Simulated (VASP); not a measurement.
Write the native input for VASP 6.6.1 that does the following.

```
Task                   : single point
Functional             : r2SCAN
Potentials or basis    : VASP PAW PBE potentials, release 64 (K_sv, Sn_d, Ta_pv, O)
Cutoff                 : 520 eV
k mesh                 : 1 × 1 × 1, shifted
Occupations            : fermi-dirac, width 0.05 eV
Spin                   : no spin polarisation
Dipole correction      : no
Further INCAR settings : LREAL = Auto; ALGO = Normal; EDIFF = 1e-07; NBANDS = 183; ISYM = 0
```

The system is K3Ta4SnO12.

```
K Sn Ta O
1.0
     7.97088    0.00000    0.00000
     0.00000    7.97088    0.00000
     0.00000    0.00000    7.97088
K Sn Ta O
6 2 8 24
Direct
  0.00050 0.99679 0.00047
  0.00046 0.50089 0.00040
  0.00004 0.49297 0.49963
  0.50048 0.00081 0.00036
  0.50003 0.99307 0.49976
  0.50053 0.49686 0.00063
  0.00190 0.94640 0.49951
  0.50194 0.44641 0.50041
  0.24643 0.24661 0.24698
  0.24641 0.24485 0.75194
  0.25337 0.74584 0.24742
  0.25442 0.74519 0.75348
  0.75335 0.24590 0.24752
  0.75442 0.24507 0.75359
  0.74649 0.74663 0.24687
  0.74638 0.74482 0.75195
  0.25221 0.25250 0.99964
  0.26036 0.26090 0.50024
  0.24920 0.75138 0.99938
  0.23875 0.76419 0.49913
  0.74918 0.25126 0.99939
  0.73872 0.26413 0.49926
  0.75218 0.75243 0.99970
  0.76042 0.76089 0.50022
  0.99927 0.25108 0.25029
  0.99967 0.25199 0.75150
  0.99973 0.76382 0.25660
  0.99931 0.76540 0.74228
  0.49971 0.26374 0.25669
  0.49934 0.26550 0.74233
  0.49928 0.75113 0.25029
  0.49962 0.75194 0.75145
  0.25161 0.00351 0.24824
  0.25221 0.00263 0.74943
  0.24395 0.50297 0.24892
  0.24419 0.50339 0.74695
  0.74402 0.00295 0.24897
  0.74414 0.00333 0.74696
  0.75163 0.50350 0.24826
  0.75210 0.50254 0.74942
```

One way to write it, as run:

POSCAR

```
K3Ta4SnO12
1.0
    7.9708780000      0.0000000000      0.0000000000
    0.0000000000      7.9708780000      0.0000000000
    0.0000000000      0.0000000000      7.9708780000
K Sn Ta O
6 2 8 24
Direct
    0.0005040000      0.9967870000      0.0004740000
    0.0004570000      0.5008920000      0.0003970000
    0.0000380000      0.4929660000      0.4996260000
    0.5004840000      0.0008150000      0.0003590000
    0.5000300000      0.9930660000      0.4997590000
    0.5005340000      0.4968560000      0.0006290000
    0.0018960000      0.9464020000      0.4995090000
    0.5019440000      0.4464110000      0.5004090000
    0.2464300000      0.2466060000      0.2469760000
    0.2464140000      0.2448550000      0.7519430000
    0.2533720000      0.7458410000      0.2474210000
    0.2544190000      0.7451910000      0.7534750000
    0.7533510000      0.2459020000      0.2475240000
    0.7544220000      0.2450670000      0.7535900000
    0.7464910000      0.7466340000      0.2468650000
    0.7463760000      0.7448230000      0.7519480000
    0.2522120000      0.2524960000      0.9996420000
    0.2603580000      0.2608990000      0.5002430000
    0.2491990000      0.7513820000      0.9993850000
    0.2387460000      0.7641930000      0.4991330000
    0.7491810000      0.2512630000      0.9993880000
    0.7387190000      0.2641270000      0.4992600000
    0.7521780000      0.7524260000      0.9996970000
    0.7604220000      0.7608900000      0.5002230000
    0.9992660000      0.2510770000      0.2502900000
    0.9996730000      0.2519860000      0.7514950000
    0.9997290000      0.7638160000      0.2565960000
    0.9993120000      0.7653980000      0.7422830000
    0.4997140000      0.2637360000      0.2566890000
    0.4993440000      0.2654990000      0.7423340000
    0.4992780000      0.7511270000      0.2502940000
    0.4996240000      0.7519380000      0.7514470000
    0.2516130000      0.0035140000      0.2482370000
    0.2522100000      0.0026250000      0.7494320000
    0.2439490000      0.5029730000      0.2489230000
    0.2441910000      0.5033880000      0.7469480000
    0.7440160000      0.0029450000      0.2489730000
    0.7441380000      0.0033260000      0.7469590000
    0.7516290000      0.5034970000      0.2482590000
    0.7521030000      0.5025380000      0.7494210000
```

INCAR.step1

```
PREC = Accurate
ENCUT = 520
ISMEAR = -1
SIGMA = 0.05
LREAL = Auto
LASPH = True
NELM = 80
ISYM = 0
NBANDS = 183
GGA = PE
ALGO = Normal
EDIFF = 1E-4
LWAVE = True
LCHARG = False
```

INCAR.step2

```
PREC = Accurate
ENCUT = 520
EDIFF = 1E-7
ISMEAR = -1
SIGMA = 0.05
LREAL = Auto
LASPH = True
NELM = 80
ALGO = Normal
ISIF = 2
LWAVE = False
LCHARG = False
METAGGA = R2SCAN
LMIXTAU = True
ISYM = 0
NBANDS = 183
ISTART = 1
```

KPOINTS

```
Automatic mesh
0
Gamma
  1 1 1
  0.25 0.25 0.25
```

Potentials or basis: VASP PAW PBE potentials, release 64 (K_sv, Sn_d, Ta_pv, O).

Launch:

```sh
$ cat potpaw_PBE.64/K_sv/POTCAR potpaw_PBE.64/Sn_d/POTCAR potpaw_PBE.64/Ta_pv/POTCAR potpaw_PBE.64/O/POTCAR > POTCAR
$ cp INCAR.step1 INCAR
$ mpirun -np 1 vasp_std > vasp.out
$ cp INCAR.step2 INCAR
$ mpirun -np 1 vasp_std > vasp.out
```

It gave:

| Item | Value |
| --- | --- |
| Pressure | 4.9 GPa |
| Largest force | 0.217 eV/Å |
| Band gap on the k mesh | 0.09 eV |

Caveat: the PAW data sets were made with another functional, which shifts forces and pressure a little; spin-orbit coupling is left out, which moves the levels of the heavy elements.

Run time: 36 min on 1 thread of Intel(R) Xeon(R) Platinum 8375C CPU @ 2.90GHz (Ice Lake), with other jobs on the host, peak memory 0.7 GiB.
